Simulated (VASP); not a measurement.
# HfH2 (I4/mmm) in VASP: further runs, part 2 of 2

VASP 6.6.1. Earlier steps stand in the parts before.

### 3 Electric field gradients, LDA (8.26 Å³/atom)

File INCAR:

```
ALGO = Normal ; EDIFF = 1E-8
ENCUT = 520 ; GGA = CA
ISIF = 2 ; ISMEAR = -1
LASPH = True ; LCHARG = False
LEFG = True ; LREAL = False
LWAVE = False ; NBANDS = 13
NELM = 80 ; PREC = Accurate
SIGMA = 0.03
```

File KPOINTS:

```
k-points
0
Gamma
  12 12 12
```

File POSCAR:

```
HfH2
1.0
   -1.7035002431      1.7035002431      2.1359875100
    1.7035002431     -1.7035002431      2.1359875100
    1.7035002431      1.7035002431     -2.1359875100
Hf H
1 2
Direct
    0.0000000000      0.0000000000      0.0000000000
    0.7500000000      0.2500000000      0.5000000000
    0.2500000000      0.7500000000      0.5000000000
```

Potentials or basis: VASP PAW LDA potentials, release 64 (Hf_pv, H).

Command:

```sh
$ cat potpaw_LDA.64/Hf_pv/POTCAR potpaw_LDA.64/H/POTCAR > POTCAR
$ mpirun -np 1 vasp_std > vasp.out
```

OUTCAR:

```text
EDIFF = 1E-8
   ENCUT = 520
   GGA = CA
   ISIF = 2
   ISMEAR = -1
   LASPH = True
   LREAL = False
   NELM = 80
   PREC = Accurate

 ion  position               nearest neighbor table
   1  0.000  0.000  0.000-   2 2.01   3 2.01   2 2.01   3 2.01   2 2.01   3 2.01   2 2.01   3 2.01

   2  0.750  0.250  0.500-   1 2.01   1 2.01   1 2.01   1 2.01
   3  0.250  0.750  0.500-   1 2.01   1 2.01   1 2.01   1 2.01

  LATTYP: Found a body centered tetragonal cell.
 ALAT       =     3.4070004862
 C/A-ratio  =     1.2538815411

  Lattice vectors:

 A1 = (  -1.7035002431,   1.7035002431,   2.1359875100)
 A2 = (   1.7035002431,  -1.7035002431,   2.1359875100)
 A3 = (   1.7035002431,   1.7035002431,  -2.1359875100)

Analysis of symmetry for initial positions (statically):
=====================================================================
 Subroutine PRICEL returns:
 Original cell was already a primitive cell.

 Routine SETGRP: Setting up the symmetry group for a
 body centered tetragonal supercell.

[... 579 lines left out ...]
 POSITION                                       TOTAL-FORCE (eV/Angst)
 -----------------------------------------------------------------------------------
      0.00000      0.00000      0.00000        -0.000000     -0.000000      0.000000
     -0.00000      1.70350      1.06799        -0.000000      0.000000     -0.000000
      1.70350     -0.00000      1.06799         0.000000     -0.000000      0.000000
 -----------------------------------------------------------------------------------
    total drift:                               -0.000000      0.000000      0.000000

  FREE ENERGIE OF THE ION-ELECTRON SYSTEM (eV)
  ---------------------------------------------------
  free  energy   TOTEN  =       -19.4946638270 eV

  energy  without entropy=      -19.4928537144  energy(sigma->0) =      -19.49375877

 Electric field gradients (V/A^2)
---------------------------------------------------------------------
 ion       V_xx      V_yy      V_zz      V_xy      V_xz      V_yz
---------------------------------------------------------------------
   1      13.722    13.722   -27.444     0.001     0.000     0.000
   2       0.101     0.101    -0.203     0.001     0.001     0.001
   3       0.101     0.101    -0.203     0.001     0.001     0.001
---------------------------------------------------------------------

 Electric field gradients after diagonalization (V/A^2)
 (convention: |V_zz| > |V_xx| > |V_yy|)
----------------------------------------------------------------------
 ion       V_xx      V_yy      V_zz     asymmetry (V_yy - V_xx)/ V_zz
----------------------------------------------------------------------
   1      13.722    13.721   -27.444       0.000
   2       0.102     0.100    -0.203       0.011
   3       0.102     0.100    -0.203       0.011
----------------------------------------------------------------------

           NMR quadrupolar parameters

 Cq : quadrupolar parameter    Cq=e*Q*V_zz/h
 eta: asymmetry parameters     (V_yy - V_xx)/ V_zz
 Q  : nuclear electric quadrupole moment in mb (millibarn)
----------------------------------------------------------------------
 ion       Cq(MHz)       eta       Q (mb)
----------------------------------------------------------------------
   1      -0.066       0.000       1.000
   2      -0.000       0.011       1.000
   3      -0.000       0.011       1.000
----------------------------------------------------------------------
```

OSZICAR:

```text
N       E                     dE             d eps       ncg     rms          rms(c)
DAV:   1     0.146907456509E+02    0.14691E+02   -0.64740E+03  4238   0.865E+02
DAV:   2    -0.198672197762E+02   -0.34558E+02   -0.33290E+02  5183   0.181E+02
DAV:   3    -0.206751789601E+02   -0.80796E+00   -0.80340E+00  5353   0.194E+01
DAV:   4    -0.206784261881E+02   -0.32472E-02   -0.32469E-02  4774   0.147E+00
DAV:   5    -0.206784432907E+02   -0.17103E-04   -0.17102E-04  5473   0.930E-02    0.523E+01
DAV:   6    -0.197276385275E+02    0.95080E+00   -0.59691E-01  4628   0.609E+00    0.330E+01
DAV:   7    -0.195343494360E+02    0.19329E+00   -0.82142E-01  4793   0.689E+00    0.510E+00
DAV:   8    -0.194956893842E+02    0.38660E-01   -0.14790E-01  4568   0.309E+00    0.169E+00
DAV:   9    -0.194947364121E+02    0.95297E-03   -0.95245E-03  5088   0.710E-01    0.493E-01
DAV:  10    -0.194946755840E+02    0.60828E-04   -0.93593E-04  5023   0.223E-01    0.227E-01
DAV:  11    -0.194946642196E+02    0.11364E-04   -0.33004E-05  4887   0.461E-02    0.541E-02
DAV:  12    -0.194946641849E+02    0.34772E-07   -0.16580E-06  5307   0.948E-03    0.315E-02
DAV:  13    -0.194946638262E+02    0.35868E-06   -0.84506E-07  4793   0.720E-03    0.230E-03
DAV:  14    -0.194946638270E+02   -0.84560E-09   -0.30384E-08  5168   0.147E-03
   1 F= -.19494664E+02 E0= -.19493759E+02  d E =-.181011E-02
```

Run time: 18 s. Hardware: 1 thread of Intel Xeon Platinum 8488C (Sapphire Rapids), shared host; peak memory 0.17 GiB.

Results:

```
Free energy                             : -19.4947 eV
Pressure                                : 0.8 GPa
Band gap on the k mesh                  : zero (bands 6 and 7 overlap by 1.11 eV)
Largest electric field gradient by atom : Hf -27.4; H -0.2 V/Å²
```

Stress tensor (GPa, compression positive):
```
 1.53  0.00  0.00
 0.00  1.53  0.00
 0.00  0.00 -0.78
```

Levels at points of the mesh, in eV from the Fermi level:
| k point | band 3 | band 4 | band 5 | band 6 | band 7 | band 8 | band 9 | band 10 |
| --- | --- | --- | --- | --- | --- | --- | --- | --- |
| (0.00, 0.00, 0.00) | -30.51 | -11.48 | -1.12 | -0.51 | -0.51 | 0.31 | 1.98 | 3.40 |
| (0.50, 0.00, 0.00) | -30.57 | -8.59 | -4.98 | -0.88 | 0.58 | 4.06 | 4.82 | 5.18 |
| (0.50, 0.50, 0.00) | -30.70 | -6.83 | -5.53 | -4.29 | 4.20 | 4.47 | 5.67 | 6.79 |
| (0.50, 0.50, 0.50) | -30.90 | -7.95 | -4.08 | -4.02 | 4.91 | 5.04 | 5.04 | 6.08 |

Electric field gradients, principal values (V/Å²):
```
atom   least  middle  greatest (by size)
1 Hf  13.721  13.722             -27.444
 2 H   0.100   0.102              -0.203
 3 H   0.100   0.102              -0.203
```

Caveat: without QUAD_EFG the Cq values of the log hold for a quadrupole moment of 1 mb, not for the nuclei; spin-orbit coupling is left out, which moves the levels of the heavy elements.
